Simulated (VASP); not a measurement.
Input of a VASP 6.6.1 run:

INCAR

```
ALGO = Fast
EDIFF = 1E-6
EDIFFG = -0.005
ENCUT = 600
GGA = PE
IBRION = 2
ISIF = 3
ISMEAR = 0
LASPH = T
LCHARG = F
LREAL = F
LWAVE = F
NELM = 80
NSW = 100
PREC = Accurate
SIGMA = 0.1
```

The input KPOINTS:

```
k-points
0
Gamma
  12 12 8
```

File POSCAR:

```
Y
1.0
    3.6474000000      0.0000000000      0.0000000000
   -1.8237000000      3.1587410578      0.0000000000
    0.0000000000      0.0000000000      5.7306000000
Y
2
Direct
    0.3333333333      0.6666666667      0.2500000000
    0.6666666667      0.3333333333      0.7500000000
```

Potentials or basis: VASP PAW PBE potentials, release 64 (Y_sv).

Command:

```sh
$ cat potpaw_PBE.64/Y_sv/POTCAR > POTCAR
$ mpirun -np 1 vasp_std > vasp.out
```

Estimate the relaxed cell.

a = 3.654 Å, b = 3.654 Å, c = 5.667 Å, α = 90.00°, β = 90.00°, γ = 120.00°.

Predict the relaxed volume.

32.76 Å³/atom.

Estimate the space group after relaxing (to 0.1 Å).

P6_3/mmc (No. 194).

Step by step:
| step | energy change (eV) | largest force (eV/Å) | pressure (GPa) | volume (Å³) |
| --- | --- | --- | --- | --- |
| 1 | 0.0000 | 0.0000 | -0.30 | 66.02 |
| 2 | -0.0014 | 0.0000 | 0.04 | 65.44 |
| 3 | -0.0014 | 0.0000 | 0.12 | 65.30 |
| 4 | -0.0016 | 0.0000 | 0.03 | 65.45 |
| 5 | -0.0016 | 0.0000 | 0.04 | 65.47 |
| 6 | -0.0016 | 0.0000 | 0.00 | 65.51 |

The PBE cell relaxation behind this (2 atoms in its input) took 7 min of wall time on one MPI rank of Intel Xeon Platinum 8488C (Sapphire Rapids). The host was shared with other jobs.
